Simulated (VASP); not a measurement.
# AlN in VASP: notebook

Runs on AlN. Level: r2SCAN. Tasks: dielectric tensor.

All numbers are computed with VASP 6.6.1; they aren't measurements. Logs are shortened: lines on timing, memory, paths and dates and some standing lists are left out, and cuts for length are marked.

### Step 1. The cell of the first run

It takes space group Fm-3m (No. 225, cubic). Conventional cell: a = 4.038 Å, b = 4.038 Å, c = 4.038 Å, α = 90.00°, β = 90.00°, γ = 90.00°. Within 2.7 Å of Al (site symmetry m-3m) lie 6 N at 2.02 Å. Within 2.7 Å of N (site symmetry m-3m) lie 6 Al at 2.02 Å.

### Step 2. Dielectric tensor, r2SCAN

File INCAR:

```
SYSTEM = AlN
  ALGO = Normal
  EDIFF = 1E-8
  ENCUT = 520
  ISIF = 2
  ISMEAR = 0
  LASPH = .TRUE.
  LCALCEPS = .TRUE.
  LCHARG = .FALSE.
  LMIXTAU = .TRUE.
  LREAL = .FALSE.
  LWAVE = .FALSE.
  METAGGA = R2SCAN
  NELM = 100
  PREC = Accurate
  SIGMA = 0.01
```

File KPOINTS:

```
k-points
0
G
  10 10 10
  0 0 0
```

File POSCAR:

```
AlN
1.0
    0.0000000000      2.0188684521      2.0188684521
    2.0188684521      0.0000000000      2.0188684521
    2.0188684521      2.0188684521      0.0000000000
Al N
1 1
Direct
    0.0000000000      0.0000000000      0.0000000000
    0.5000000000      0.5000000000      0.5000000000
```

Potentials or basis: VASP PAW PBE potentials, release 64 (Al, N).

On the command line:

```sh
$ cat potpaw_PBE.64/Al/POTCAR potpaw_PBE.64/N/POTCAR > POTCAR
$ mpirun -np 1 vasp_std > vasp.out
```

OUTCAR:

```text
SYSTEM = AlN
   EDIFF = 1E-8
   ENCUT = 520
   ISIF = 2
   ISMEAR = 0
   LASPH = .TRUE.
   LREAL = .FALSE.
   METAGGA = R2SCAN
   NELM = 100
   PREC = Accurate

 ion  position               nearest neighbor table
   1  0.000  0.000  0.000-   2 2.02   2 2.02   2 2.02   2 2.02   2 2.02   2 2.02
   2  0.500  0.500  0.500-   1 2.02   1 2.02   1 2.02   1 2.02   1 2.02   1 2.02

  LATTYP: Found a face centered cubic cell.
 ALAT       =     4.0377369042

  Lattice vectors:

 A1 = (   0.0000000000,   2.0188684521,   2.0188684521)
 A2 = (   2.0188684521,   0.0000000000,   2.0188684521)
 A3 = (   2.0188684521,   2.0188684521,   0.0000000000)

Analysis of symmetry for initial positions (statically):
=====================================================================
 Subroutine PRICEL returns:
 Original cell was already a primitive cell.

 Routine SETGRP: Setting up the symmetry group for a
 face centered cubic supercell.

 Subroutine GETGRP returns: Found 48 space group operations
 (whereof 48 operations were pure point group operations)
 out of a pool of 48 trial point group operations.

The static configuration has the point symmetry O_h .

Analysis of symmetry for dynamics (positions and initial velocities):
=====================================================================
 Subroutine PRICEL returns:
 Original cell was already a primitive cell.

 Routine SETGRP: Setting up the symmetry group for a
 face centered cubic supercell.

 Subroutine GETGRP returns: Found 48 space group operations
 (whereof 48 operations were pure point group operations)
 out of a pool of 48 trial point group operations.

The dynamic configuration has the point symmetry O_h .

 Subroutine INISYM returns: Found 48 space group operations
 (whereof 48 operations are pure point group operations),
 and found     1 'primitive' translations

----------------------------------------------------------------------------------------

                                     Primitive cell

  volume of cell :      16.4571

  direct lattice vectors                    reciprocal lattice vectors
     0.000000000  2.018868452  2.018868452    -0.247663487  0.247663487  0.247663487
     2.018868452  0.000000000  2.018868452     0.247663487 -0.247663487  0.247663487
[... 134 lines left out ...]

  energy without entropy =      -18.89694385  energy(sigma->0) =      -18.89694385

 E-fermi :   9.8740     XC(G=0): -12.8988

 val. band max:        9.8267592700   @ k =   0.0000   0.0000   0.0000
 cond. band min:   10000.0000000000   @ k =   0.0000   0.0000   0.0000
 fundamental gap:   9990.1732407300
 Fermi energy:         9.8740092197

 k-point     1 :       0.0000    0.0000    0.0000
  band No.  band energies     occupation
      1      -8.6122      2.00000
      2       9.8267      2.00000
      3       9.8267      2.00000
      4       9.8268      2.00000
      5   10000.0000      0.00000
      6   10000.0000      0.00000
      7   10000.0000      0.00000
      8   10000.0000      0.00000
[... 243 lines left out ...]
 k-point    24 :       0.4000    0.3000    0.0000
  band No.  band energies     occupation
      1      -5.5751      2.00000
      2       3.7890      2.00000
      3       6.9454      2.00000
      4       7.4559      2.00000
      5   10000.0000      0.00000
      6   10000.0000      0.00000
      7   10000.0000      0.00000
      8   10000.0000      0.00000

 [... further k-points ...]

------------------------ aborting loop because EDIFF is reached ----------------------------------------

            Ionic dipole moment: p[ion]=(   -10.09434   -10.09434   -10.09434 ) |e| Angst

 Total electronic dipole moment: p[elc]=(     0.00000     0.00000     0.00338 ) |e| Angst

 MACROSCOPIC STATIC DIELECTRIC TENSOR (including local field effects)
 ------------------------------------------------------
           4.720470    -0.000000     0.000000
          -0.000000     4.720470     0.000000
          -0.000000    -0.000000     4.720470
 ------------------------------------------------------

 PIEZOELECTRIC TENSOR (including local field effects) (e Angst)
          XX          YY          ZZ          XY          YZ          ZX
  --------------------------------------------------------------------------------
  x     0.00000     0.00000     0.00000     0.00000     0.00000     0.00000
  y     0.00000     0.00000     0.00000     0.00000     0.00000     0.00000
  z     0.00000     0.00000     0.00000     0.00000     0.00000     0.00000

 PIEZOELECTRIC TENSOR (including local field effects) (C/m^2)
          XX          YY          ZZ          XY          YZ          ZX
  --------------------------------------------------------------------------------
  x     0.00000     0.00000     0.00000     0.00000     0.00000     0.00000
  y     0.00000     0.00000     0.00000     0.00000     0.00000     0.00000
  z     0.00000     0.00000     0.00000     0.00000     0.00000     0.00000

 BORN EFFECTIVE CHARGES (including local field effects) (in |e|, cummulative output)
 ---------------------------------------------------------------------------------
 ion    1
    1     2.93503     0.00000     0.00000
    2    -0.00000     2.93503    -0.00000
    3     0.00000     0.00000     2.93503
 ion    2
    1    -2.93503    -0.00000     0.00000
    2     0.00000    -2.93503     0.00000
    3    -0.00000    -0.00000    -2.93503

  FORCE on cell =-STRESS in cart. coord.  units (eV):
  Direction    XX          YY          ZZ          XY          YZ          ZX
  --------------------------------------------------------------------------------------
  -------------------------------------------------------------------------------------
  Total       -0.0832683     -0.0832683     -0.0832683     -0.0000000      0.0000000     -0.0000000
  in kB       -8.1065510     -8.1065510     -8.1065510     -0.0000000      0.0000000     -0.0000000
  external PRESSURE =      -8.1065510 kB  Pullay stress =       0.0000000 kB

 VOLUME and BASIS-vectors are now :
 -----------------------------------------------------------------------------
  energy-cutoff  :      520.00
  volume of cell :       16.46
      direct lattice vectors                 reciprocal lattice vectors
     0.000000000  2.018868452  2.018868452    -0.247663487  0.247663487  0.247663487
     2.018868452  0.000000000  2.018868452     0.247663487 -0.247663487  0.247663487
     2.018868452  2.018868452  0.000000000     0.247663487  0.247663487 -0.247663487

 POSITION                                       TOTAL-FORCE (eV/Angst)
 -----------------------------------------------------------------------------------
      0.00000      0.00000      0.00000         0.000000     -0.000000     -0.000000
      2.01887      2.01887      2.01887        -0.000000      0.000000      0.000000
 -----------------------------------------------------------------------------------
    total drift:                               -0.000000     -0.000000      0.000000

  FREE ENERGIE OF THE ION-ELECTRON SYSTEM (eV)
  ---------------------------------------------------
  free  energy   TOTEN  =       -18.8969438525 eV

  energy  without entropy=      -18.8969438525  energy(sigma->0) =      -18.89694385
```

It took 24 min on 1 thread of AMD EPYC 9R45 (Zen 5), shared host; peak memory 0.28 GiB.

What came out:

```yaml
Band_gap_on_the_k_mesh: 5.53 eV (least direct gap 6.58 eV)
Electronic_dielectric_tensor_diagonal: 4.72
Born_charges_mean_of_the_diagonal: Al +2.94; N -2.94 e
```

Electronic dielectric tensor:
```
4.72 0.00 0.00
0.00 4.72 0.00
0.00 0.00 4.72
```

Born effective charge tensors (e):
atom 1, Al
```
2.94 0.00 0.00
0.00 2.94 0.00
0.00 0.00 2.94
```
atom 2, N
```
-2.94  0.00  0.00
 0.00 -2.94  0.00
 0.00  0.00 -2.94
```

Dipole moments of the cell (e·Å, modulo the quantum): ionic -10.094, -10.094, -10.094; electronic 0.000, 0.000, 0.003

Caveat: the structure was generated, so it needn't be the stable form of AlN; the PAW data sets were made with another functional, which shifts forces and pressure a little. A k mesh can miss the band edges.

### Step 3. Dielectric tensor, r2SCAN (epitaxial 111 strain -4.0%)

File INCAR:

```
SYSTEM = AlN
ALGO = Normal
EDIFF = 1E-8
ENCUT = 520
ISIF = 2
ISMEAR = 0
LASPH = .TRUE.
LCALCEPS = .TRUE.
LCHARG = .FALSE.
LMIXTAU = .TRUE.
LREAL = .FALSE.
LWAVE = .FALSE.
METAGGA = R2SCAN
NELM = 80
PREC = Accurate
SIGMA = 0.01
```

KPOINTS is that of step 2.

File POSCAR:

```
AlN
1.0
    0.0616615964      1.9997753105      1.9997753105
    1.9997753105      0.0616615964      1.9997753105
    1.9997753105      1.9997753105      0.0616615964
Al N
1 1
Direct
    0.0000000000      0.0000000000      0.0000000000
    0.5000000000      0.5000000000      0.5000000000
```

Potentials or basis: VASP PAW PBE potentials, release 64 (Al, N).

On the command line:

```sh
$ cat potpaw_PBE.64/Al/POTCAR potpaw_PBE.64/N/POTCAR > POTCAR
$ mpirun -np 1 vasp_std > vasp.out
```

OUTCAR:

```text
SYSTEM = AlN
   EDIFF = 1E-8
   ENCUT = 520
   ISIF = 2
   ISMEAR = 0
   LASPH = .TRUE.
   LREAL = .FALSE.
   METAGGA = R2SCAN
   NELM = 80
   PREC = Accurate

 ion  position               nearest neighbor table
   1  0.000  0.000  0.000-   2 1.97   2 1.97   2 1.97   2 1.97   2 1.97   2 1.97
   2  0.500  0.500  0.500-   1 1.97   1 1.97   1 1.97   1 1.97   1 1.97   1 1.97

  LATTYP: Found a trigonal (rhomboedric) cell.
 ALAT       =     2.8287814934
 COS(alpha) =     0.5305820364

  Lattice vectors:

 A1 = (   0.0616615964,   1.9997753105,   1.9997753105)
 A2 = (   1.9997753105,   0.0616615964,   1.9997753105)
 A3 = (   1.9997753105,   1.9997753105,   0.0616615964)

Analysis of symmetry for initial positions (statically):
=====================================================================
 Subroutine PRICEL returns:
 Original cell was already a primitive cell.

 Routine SETGRP: Setting up the symmetry group for a
 trigonal (rhombohedral) supercell.

[... 462 lines left out ...]

 PIEZOELECTRIC TENSOR (including local field effects) (C/m^2)
          XX          YY          ZZ          XY          YZ          ZX
  --------------------------------------------------------------------------------
  x     0.00000     0.00000     0.00000     0.00000     0.00000     0.00000
  y     0.00000     0.00000     0.00000     0.00000     0.00000     0.00000
  z     0.00000     0.00000     0.00000     0.00000     0.00000     0.00000

 BORN EFFECTIVE CHARGES (including local field effects) (in |e|, cummulative output)
 ---------------------------------------------------------------------------------
 ion    1
    1     2.87455     0.03027     0.03027
    2     0.03027     2.87455     0.03027
    3     0.03027     0.03027     2.87455
 ion    2
    1    -2.87455    -0.03027    -0.03027
    2    -0.03027    -2.87455    -0.03027
    3    -0.03027    -0.03027    -2.87455

  FORCE on cell =-STRESS in cart. coord.  units (eV):
  Direction    XX          YY          ZZ          XY          YZ          ZX
  --------------------------------------------------------------------------------------
  -------------------------------------------------------------------------------------
  Total        2.2472364      2.2472364      2.2472364     -1.1661238     -1.1661238     -1.1661238
  in kB      236.0180115    236.0180115    236.0180115   -122.4731922   -122.4731922   -122.4731922
  external PRESSURE =     236.0180115 kB  Pullay stress =       0.0000000 kB

 VOLUME and BASIS-vectors are now :
 -----------------------------------------------------------------------------
  energy-cutoff  :      520.00
  volume of cell :       15.26
      direct lattice vectors                 reciprocal lattice vectors
     0.061661596  1.999775311  1.999775311    -0.261899765  0.254065832  0.254065832
     1.999775311  0.061661596  1.999775311     0.254065832 -0.261899765  0.254065832
     1.999775311  1.999775311  0.061661596     0.254065832  0.254065832 -0.261899765

 POSITION                                       TOTAL-FORCE (eV/Angst)
 -----------------------------------------------------------------------------------
      0.00000      0.00000      0.00000        -0.000000      0.000000      0.000000
      2.03061      2.03061      2.03061         0.000000      0.000000     -0.000000
 -----------------------------------------------------------------------------------
    total drift:                               -0.000000     -0.000000      0.000000

  FREE ENERGIE OF THE ION-ELECTRON SYSTEM (eV)
  ---------------------------------------------------
  free  energy   TOTEN  =       -18.7622238170 eV

  energy  without entropy=      -18.7622238170  energy(sigma->0) =      -18.76222382
```

OSZICAR:

```text
N       E                     dE             d eps       ncg     rms          rms(c)
DAV:   1     0.298556078214E+01    0.29856E+01   -0.45293E+03  2048   0.894E+02
DAV:   2    -0.221099519490E+02   -0.25096E+02   -0.23792E+02  2416   0.155E+02
DAV:   3    -0.224432691886E+02   -0.33332E+00   -0.33332E+00  2280   0.216E+01
[... 13 lines left out ...]
DMP:   8    -0.187622237229E+02   -0.79653E-07   -0.73539E-07  2256   0.138E-06   0.891E-07
DMP:   9    -0.187622237709E+02   -0.48008E-07   -0.40584E-07  2256   0.714E-07   0.579E-07
DMP:  10    -0.187622237975E+02   -0.26579E-07   -0.20832E-07  2256   0.354E-07   0.321E-07
DMP:  11    -0.187622238108E+02   -0.13361E-07   -0.99668E-08  2256   0.173E-07   0.148E-07
DMP:  12    -0.187622238170E+02   -0.61955E-08   -0.46190E-08  2256   0.852E-08   0.584E-08
   1 F= -.18762224E+02 E0= -.18762224E+02  d E =-.200761E-15
```

stdout:

```text
POSCAR found type information on POSCAR AlN
 POSCAR found :  2 types and       2 ions
 scaLAPACK will be used
 -----------------------------------------------------------------------------
[... 92 lines left out ...]
 p_tot=( -0.102E+02 -0.102E+02 -0.101E+02 )
dp_tot=(  0.714E-04  0.714E-04  0.303E-02 )  diag[e(oo)]=(    ---      ---    4.59899 )
 p_tot=( -0.102E+02 -0.102E+02 -0.102E+02 )
dp_tot=(  0.702E-04  0.702E-04  0.301E-02 )  diag[e(oo)]=(    ---      ---    4.56583 )
 p_tot=( -0.102E+02 -0.102E+02 -0.102E+02 )
dp_tot=(  0.693E-04  0.693E-04  0.300E-02 )  diag[e(oo)]=(    ---      ---    4.55696 )
 final diagonalization full
 p_tot=( -0.102E+02 -0.102E+02 -0.102E+02 )
dp_tot=(  0.688E-04  0.687E-04  0.300E-02 )  diag[e(oo)]=(    ---      ---    4.55897 )
```

Wall time 24 min (1 thread of AMD EPYC 9R45 (Zen 5), shared host); peak memory 0.28 GiB.

Results:

| Item | Value |
| --- | --- |
| Band gap on the k mesh | 5.23 eV (least direct gap 7.32 eV) |
| Electronic dielectric tensor (diagonal) | 4.56 |
| Born charges (mean of the diagonal) | Al +2.87; N -2.87 e |

Levels at points of the mesh, in eV from the valence-band top:
| k point | band 1 | band 2 | band 3 | band 4 | band 5 | band 6 | band 7 | band 8 |
| --- | --- | --- | --- | --- | --- | --- | --- | --- |
| (0.00, 0.00, 0.00) | -19.41 | -0.75 | 0.00 | 0.00 | 7.32 | 12.14 | 13.44 | 13.44 |
| (0.50, 0.00, 0.00) | -15.74 | -9.12 | -1.91 | -1.44 | 6.87 | 11.89 | 12.39 | 15.70 |
| (0.50, 0.50, 0.00) | -14.75 | -8.36 | -3.71 | -3.00 | 5.23 | 6.44 | 16.00 | 19.81 |
| (0.50, 0.50, 0.50) | -16.10 | -9.59 | -1.19 | -1.19 | 7.92 | 13.16 | 13.16 | 15.04 |

Electronic dielectric tensor:
```
4.56 0.08 0.08
0.08 4.56 0.08
0.08 0.08 4.56
```

Born effective charge tensors (e):
atom 1, Al
```
2.87 0.03 0.03
0.03 2.87 0.03
0.03 0.03 2.87
```
atom 2, N
```
-2.87 -0.03 -0.03
-0.03 -2.87 -0.03
-0.03 -0.03 -2.87
```

Dipole moments of the cell (e·Å, modulo the quantum): ionic -10.153, -10.153, -10.153; electronic 0.000, 0.000, 0.003

Caveat: the cell differs from its parent crystal (epitaxial 111 strain -4.0%); the structure was generated, so it needn't be the stable form of AlN; the PAW data sets were made with another functional, which shifts forces and pressure a little. A k mesh can miss the band edges.

(Continued in part 2 of 2.)

The gap in the log of VASP goes by the Fermi energy; the results here count the filled bands.